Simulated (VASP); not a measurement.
# CuSi32 (a cell with a defect) in VASP: relaxation of the atoms with PBE

Aim: the relaxation of the atoms of CuSi32 (a cell with a defect) with PBE.

Everything below comes from runs of VASP 6.6.1. Logs are shortened: lines on timing, memory, paths and dates and some standing lists are left out, and cuts for length are marked.

## 1. The cell of the first run

The cell holds a defect, 33 atoms: a = 9.474 Å, b = 9.474 Å, c = 9.474 Å, α = 109.47°, β = 109.47°, γ = 109.47°.

## 2. Relaxation of the atoms, PBE

INCAR

```
SYSTEM = CuSi32
PREC     = Accurate       ! precision mode
ENCUT    = 520            ! plane-wave cutoff, eV
EDIFF    = 1E-7           ! SCF threshold, eV
ISMEAR   = -1             ! smearing method
SIGMA    = 0.01           ! smearing width, eV
LREAL    = Auto         
LASPH    = .True.         ! aspherical terms in the spheres
NELM     = 120            ! most SCF steps
ALGO     = Normal         ! electronic algorithm
ISIF     = 2              ! what is computed and relaxed
LWAVE    = .False.        ! write WAVECAR
LCHARG   = .False.        ! write CHGCAR
GGA      = PE             ! functional
IBRION   = 2              ! ionic algorithm
NSW      = 90             ! ionic steps
EDIFFG   = -0.02          ! ionic threshold
NELECT   = 138.0        
GGA_COMPAT= .False.      
NELMIN   = 4
```

KPOINTS

```
Automatic mesh
0
Gamma
  1 1 1
  0 0 0
```

POSCAR

```
CuSi32
1.0
   -5.4697269700      5.4697269700      5.4697269700
    5.4697269700     -5.4697269700      5.4697269700
    5.4697269700      5.4697269700     -5.4697269700
Si Cu
32 1
Direct
   -0.0023617100     -0.0064256400      0.2434733300
    0.0022801000      0.2622958400      0.0047618600
   -0.0008260900      0.4943326100      0.7442220400
   -0.0048862500      0.7588894600      0.5012291100
    0.2432722700     -0.0056556300     -0.0007102400
    0.2521570000      0.2486008500      0.7543181000
    0.2385267700      0.4954907600      0.5002058800
    0.2500000000      0.7500000000      0.2500000000
    0.5000000000      0.0000000000      0.7500000000
    0.5000000000      0.2500000000      0.5000000000
    0.4984599200      0.4949857100      0.2384673300
    0.4985553100      0.7586136800     -0.0026988600
    0.7409303300     -0.0085872300      0.5004515100
    0.7531174200      0.2493248900      0.2542174900
    0.7440542200      0.4948553700      0.0007331700
    0.7577408600      0.7552545800      0.7595242000
   -0.0029167400      0.0119713400      0.4986750600
   -0.0017892200      0.2459408700      0.2459233200
   -0.0012488100      0.5126519700     -0.0005057700
   -0.0018120200      0.7459351100      0.7459017500
    0.2500000000      0.0000000000      0.2500000000
    0.2428921700      0.2455600100     -0.0006902300
    0.2541946600      0.5009670500      0.7554593200
    0.2500000000      0.7500000000      0.5000000000
    0.4982217500      0.0122496200     -0.0012749100
    0.5000000000      0.2500000000      0.7500000000
    0.4980899800      0.5309743300      0.4986936700
    0.4982231500      0.7444279900      0.2408204500
    0.7592092300      0.0047726600      0.7607836000
    0.7405236100      0.2546228000      0.4996593000
    0.7543567800      0.5014453400      0.2554581500
    0.7428301000      0.7453443000     -0.0005463600
    0.2500000000      0.0000000000      0.5000000000
```

Potentials or basis: VASP PAW PBE potentials, release 64 (Si, Cu).

Launch:

```sh
> cat potpaw_PBE.64/Si/POTCAR potpaw_PBE.64/Cu/POTCAR > POTCAR
> mpirun -np 1 vasp_gam > vasp.out
```

OUTCAR:

```text
SYSTEM = CuSi32
   PREC = Accurate
   ENCUT = 520
   EDIFF = 1E-7
   ISMEAR = -1
   LREAL = Auto
   LASPH = .True.
   NELM = 120
   ISIF = 2
   GGA = PE
   IBRION = 2
   NSW = 90
   EDIFFG = -0.02
   NELECT = 138.0
   NELMIN = 4

 ion  position               nearest neighbor table
   1  0.998  0.994  0.243-  21 2.35  32 2.36  17 2.37  18 2.38  33 2.75
   2  0.002  0.262  0.005-  18 2.35  22 2.35  29 2.35  19 2.40
   3  0.999  0.494  0.744-  30 2.35  23 2.36  19 2.37  20 2.38
   4  0.995  0.759  0.501-  20 2.35  31 2.35  17 2.40  24 2.45  33 2.72
   5  0.243  0.994  0.999-  21 2.34  20 2.36  25 2.37  22 2.38
   6  0.252  0.249  0.754-  26 2.36  22 2.36  17 2.37  23 2.38  33 2.74
   7  0.239  0.495  0.500-  18 2.35  23 2.35  27 2.37  24 2.38
   8  0.250  0.750  0.250-  19 2.34  21 2.37  24 2.37  28 2.40  33 2.73
   9  0.500  0.000  0.750-  25 2.33  24 2.37  26 2.37  29 2.41  33 2.73
  10  0.500  0.250  0.500-  30 2.27  26 2.37  21 2.37  27 2.67  33 2.73
  11  0.498  0.495  0.238-  22 2.35  31 2.35  28 2.36  27 2.37
  12  0.499  0.759  0.997-  23 2.35  32 2.35  28 2.36  25 2.40
  13  0.741  0.991  0.500-  28 2.37  29 2.37  17 2.38  30 2.50
  14  0.753  0.249  0.254-  30 2.35  18 2.36  25 2.37  31 2.38
  15  0.744  0.495  0.001-  26 2.34  31 2.36  19 2.37  32 2.38
  16  0.758  0.755  0.760-  20 2.35  32 2.35  29 2.36  27 2.37
  17  0.997  0.012  0.499-   6 2.37   1 2.37  13 2.38   4 2.40  33 2.43
  18  0.998  0.246  0.246-   7 2.35   2 2.35  14 2.36   1 2.38
  19  0.999  0.513  0.999-   8 2.34  15 2.37   3 2.37   2 2.40
  20  0.998  0.746  0.746-   4 2.35  16 2.35   5 2.36   3 2.38
  21  0.250  0.000  0.250-   5 2.34   1 2.35   8 2.37  10 2.37  33 2.37
  22  0.243  0.246  0.999-   2 2.35  11 2.35   6 2.36   5 2.38
  23  0.254  0.501  0.755-  12 2.35   7 2.35   3 2.36   6 2.38
  24  0.250  0.750  0.500-   8 2.37   9 2.37  33 2.37   7 2.38   4 2.45
  25  0.498  0.012  0.999-   9 2.33  14 2.37   5 2.37  12 2.40
  26  0.500  0.250  0.750-  15 2.34   6 2.36  10 2.37   9 2.37  33 2.37
  27  0.498  0.531  0.499-  16 2.37   7 2.37  11 2.37  10 2.67
  28  0.498  0.744  0.241-  12 2.36  11 2.36  13 2.37   8 2.40
  29  0.759  0.005  0.761-   2 2.35  16 2.36  13 2.37   9 2.41
  30  0.741  0.255  0.500-  10 2.27   3 2.35  14 2.35  13 2.50
  31  0.754  0.501  0.255-   4 2.35  11 2.35  15 2.36  14 2.38
  32  0.743  0.745  0.999-  12 2.35  16 2.35   1 2.36  15 2.38
  33  0.250  0.000  0.500-  21 2.37  24 2.37  26 2.37  17 2.43   4 2.72   9 2.73  10 2.73   8 2.73
                             6 2.74   1 2.75

  LATTYP: Found a body centered cubic cell.
 ALAT       =    10.9394539400

  Lattice vectors:

 A1 = (  -5.4697269700,   5.4697269700,   5.4697269700)
 A2 = (   5.4697269700,  -5.4697269700,   5.4697269700)
 A3 = (   5.4697269700,   5.4697269700,  -5.4697269700)

Analysis of symmetry for initial positions (statically):
=====================================================================
[... 189 lines left out ...]
   AEXX    =    0.0000 exact exchange contribution
   IVDW    =     0    specifies the selected vdW correction
   LEPSILON=     F    determine dielectric tensor
   LRPA    =     F    only Hartree local field effects (RPA)
 conjugate gradient relaxation of ions
 non-spin polarized calculation
  energy-cutoff  :      520.00
  volume of cell :      654.57
 maximum number of plane-waves:      8775
 NGX is ok and might be reduce to    70

--------------------------------------- Ionic step        1  -------------------------------------------

 number of electron     138.0000014 magnetization

 Free energy of the ion-electron system (eV)
  ---------------------------------------------------
  ext. energy  EPLUGINS =         0.00000000
  ---------------------------------------------------
  free energy    TOTEN  =      -176.78498548 eV

  energy without entropy =     -176.76364910  energy(sigma->0) =     -176.77431729

------------------------ aborting loop because EDIFF is reached ----------------------------------------

  FORCE on cell =-STRESS in cart. coord.  units (eV):
  Direction    XX          YY          ZZ          XY          YZ          ZX
  --------------------------------------------------------------------------------------
  -------------------------------------------------------------------------------------
  Total       -4.3354495     -4.4205198     -3.5496129      3.1608109      2.1180975     -2.0465719
  in kB      -10.6117688    -10.8199930     -8.6882966      7.7366360      5.1844129     -5.0093417
  external PRESSURE =     -10.0400195 kB  Pullay stress =       0.0000000 kB
[... 182 lines left out ...]
  FREE ENERGIE OF THE ION-ELECTRON SYSTEM (eV)
  ---------------------------------------------------
  free  energy   TOTEN  =      -177.2225955361 eV

  energy  without entropy=     -177.2212810289  energy(sigma->0) =     -177.22193828

[... ionic steps 4 to 37 ...]

--------------------------------------- Ionic step       38  -------------------------------------------

 number of electron     137.9999999 magnetization

------------------------ aborting loop because EDIFF is reached ----------------------------------------
[... 129 lines left out ...]
--------------------------------------- Ionic step       40  -------------------------------------------

 number of electron     137.9999999 magnetization

 Free energy of the ion-electron system (eV)
  ---------------------------------------------------
  ext. energy  EPLUGINS =         0.00000000
  ---------------------------------------------------
  free energy    TOTEN  =      -177.60646767 eV

  energy without entropy =     -177.60646767  energy(sigma->0) =     -177.60646767

 E-fermi :   6.0062     XC(G=0):  -9.4217

 val. band max:        5.7836489169   @ k =   0.0000   0.0000   0.0000
 cond. band min:       6.2244605042   @ k =   0.0000   0.0000   0.0000
 fundamental gap:      0.4408115873
 Fermi energy:         6.0062457934

 k-point     1 :       0.0000    0.0000    0.0000
  band No.  band energies     occupation
      1      -6.0798      2.00000
      2      -4.4113      2.00000
      3      -4.1842      2.00000
      4      -4.0708      2.00000
      5      -4.0702      2.00000
      6      -4.0146      2.00000
[... 73 lines left out ...]
     80       8.1660      0.00000
     81       8.2128      0.00000
 [bands above 81 left out]

------------------------ aborting loop because EDIFF is reached ----------------------------------------

  FORCE on cell =-STRESS in cart. coord.  units (eV):
  Direction    XX          YY          ZZ          XY          YZ          ZX
  --------------------------------------------------------------------------------------
  -------------------------------------------------------------------------------------
  Total       -5.7490542     -5.6004518     -6.1020026      0.3427346     -0.6604086      0.7824001
  in kB      -14.0718127    -13.7080824    -14.9357157      0.8389026     -1.6164652      1.9150606
  external PRESSURE =     -14.2385369 kB  Pullay stress =       0.0000000 kB
[... 48 lines left out ...]
  FREE ENERGIE OF THE ION-ELECTRON SYSTEM (eV)
  ---------------------------------------------------
  free  energy   TOTEN  =      -177.6064676716 eV

  energy  without entropy=     -177.6064676713  energy(sigma->0) =     -177.60646767

 reached required accuracy - stopping structural energy minimisation
```

OSZICAR:

```text
N       E                     dE             d eps       ncg     rms          rms(c)
DAV:   1     0.882996784978E+03    0.88300E+03   -0.58253E+04   172   0.144E+03
DAV:   2    -0.356768126278E+02   -0.91867E+03   -0.85247E+03   202   0.279E+02
DAV:   3    -0.173517556857E+03   -0.13784E+03   -0.12747E+03   232   0.102E+02
[... 430 lines left out ...]
DAV:   4    -0.177606469300E+03   -0.11294E-05   -0.31531E-05   264   0.945E-02    0.113E-02
DAV:   5    -0.177606467731E+03    0.15695E-05   -0.11642E-05   248   0.656E-02    0.348E-03
DAV:   6    -0.177606467826E+03   -0.95608E-07   -0.18776E-06   208   0.370E-03    0.224E-03
DAV:   7    -0.177606467697E+03    0.12930E-06   -0.31985E-07   168   0.950E-03    0.764E-04
DAV:   8    -0.177606467672E+03    0.25584E-07   -0.10835E-07   128   0.295E-03
  40 F= -.17760647E+03 E0= -.17760647E+03  d E =-.341785E-03
```

Run time: 70 min. Hardware: 1 thread of Oxide Virtual Turin-like, shared host; peak memory 0.71 GiB.

What came out:

- Free energy: -177.6065 eV
- Energy gained by relaxing: 24.9 meV/atom
- Ionic steps: 40
- Largest force after relaxing: 0.014 eV/Å

Forces on the atoms (eV/Å):
```
Si  -0.001  0.006  0.000
Si  -0.008 -0.001 -0.008
Si   0.009  0.010 -0.005
Si  -0.004  0.002  0.001
Si   0.004 -0.003 -0.005
Si  -0.006  0.002  0.003
Si  -0.001  0.001 -0.007
Si   0.002 -0.001  0.009
Si   0.000  0.002  0.006
Si  -0.010  0.008  0.002
Si   0.002  0.014 -0.002
Si   0.002  0.005 -0.006
Si   0.008 -0.007  0.007
Si  -0.008 -0.007 -0.005
Si   0.003 -0.006 -0.006
Si  -0.013 -0.002  0.001
Si   0.007 -0.005 -0.009
Si  -0.004  0.003 -0.002
Si   0.009 -0.006 -0.006
Si   0.002 -0.003  0.006
Si   0.004  0.002  0.005
Si   0.000 -0.004  0.007
Si  -0.003  0.001 -0.001
Si   0.004 -0.003  0.002
Si   0.006 -0.006 -0.006
Si  -0.004 -0.004  0.003
Si  -0.001  0.004 -0.009
Si   0.002  0.001  0.005
Si  -0.003 -0.003  0.005
Si   0.000  0.000  0.006
Si   0.002 -0.005  0.008
Si   0.004  0.001  0.007
Cu  -0.003  0.006 -0.003
```

The path:
| step | energy change (eV) | largest force (eV/Å) | pressure (GPa) |
| --- | --- | --- | --- |
| 1 | 0.0000 | 1.7755 | -1.00 |
| 2 | -0.3899 | 1.1576 | -1.16 |
| 3 | -0.4376 | 1.0013 | -1.19 |
| 4 | -0.5554 | 0.6200 | -1.20 |
| 5 | -0.5560 | 0.6655 | -1.19 |
| 6 | -0.6066 | 0.1758 | -1.21 |
| 7 | -0.6095 | 0.2789 | -1.21 |
| 8 | -0.6327 | 0.2421 | -1.23 |
| 9 | -0.6438 | 0.2516 | -1.27 |
| 10 | -0.6618 | 0.1747 | -1.29 |
| 11 | -0.6748 | 0.3291 | -1.34 |
| 12 | -0.6917 | 0.1182 | -1.37 |
| 13 | -0.6946 | 0.1528 | -1.39 |
| 14 | -0.7037 | 0.1224 | -1.43 |
| 15 | -0.7054 | 0.1209 | -1.45 |
| 16 | -0.7124 | 0.1351 | -1.47 |
| 17 | -0.7152 | 0.1844 | -1.49 |
| 18 | -0.7196 | 0.1838 | -1.50 |
| 19 | -0.7308 | 0.1807 | -1.53 |
| 20 | -0.7344 | 0.2895 | -1.59 |
| 21 | -0.7369 | 0.2132 | -1.56 |
| 22 | -0.7498 | 0.1631 | -1.57 |
| 23 | -0.7588 | 0.1804 | -1.59 |
| 24 | -0.7751 | 0.1425 | -1.59 |
| 25 | -0.7844 | 0.1450 | -1.60 |
| 26 | -0.7951 | 0.1054 | -1.61 |
| 27 | -0.7995 | 0.1089 | -1.61 |
| 28 | -0.8080 | 0.0822 | -1.60 |
| 29 | -0.8097 | 0.0976 | -1.60 |
| 30 | -0.8139 | 0.0588 | -1.57 |
| 31 | -0.8143 | 0.0625 | -1.56 |
| 32 | -0.8166 | 0.0499 | -1.53 |
| 33 | -0.8175 | 0.0723 | -1.50 |
| 34 | -0.8194 | 0.0417 | -1.48 |
| 35 | -0.8198 | 0.0405 | -1.46 |
| 36 | -0.8205 | 0.0282 | -1.44 |
| 37 | -0.8205 | 0.0423 | -1.44 |
| 38 | -0.8210 | 0.0229 | -1.43 |
| 39 | -0.8211 | 0.0210 | -1.43 |
| 40 | -0.8215 | 0.0143 | -1.42 |

Final structure:
```
Si Cu
1.0
    -5.46973    5.46973    5.46973
     5.46973   -5.46973    5.46973
     5.46973    5.46973   -5.46973
Si Cu
32 1
Direct
  0.99711 0.00138 0.25642
  0.00668 0.25767 0.00027
  0.00552 0.50072 0.75330
  0.99750 0.75993 0.50005
  0.23958 0.00043 0.00004
  0.24013 0.24424 0.74297
  0.23980 0.50146 0.50025
  0.24802 0.74163 0.24048
  0.50723 0.00121 0.75862
  0.50807 0.26296 0.50004
  0.50551 0.50092 0.25336
  0.50649 0.75744 0.99988
  0.72090 0.00009 0.50025
  0.75160 0.24660 0.24584
  0.73974 0.50055 0.00032
  0.75159 0.74684 0.74601
  0.97006 0.00243 0.49952
  0.00251 0.24689 0.24441
  0.99084 0.49874 0.99577
  0.00201 0.74551 0.74458
  0.26137 0.00181 0.25773
  0.25719 0.25549 0.00024
  0.25826 0.50234 0.75600
  0.26005 0.75766 0.49973
  0.49448 0.00241 0.00311
  0.50374 0.24463 0.74253
  0.49446 0.50649 0.49953
  0.49601 0.74092 0.23909
  0.75702 0.00172 0.76135
  0.75559 0.25983 0.49976
  0.75760 0.50077 0.25575
  0.75685 0.75513 0.99953
  0.21832 0.00198 0.49984
```

Caveat: the k points lie up to 0.81 Å⁻¹ apart, too coarse for converged energies, forces and pressures; the cell carries a net charge on a neutralising background, which shifts energy and pressure; the cell is charged against a uniform background, so pressure and absolute levels hang on convention.
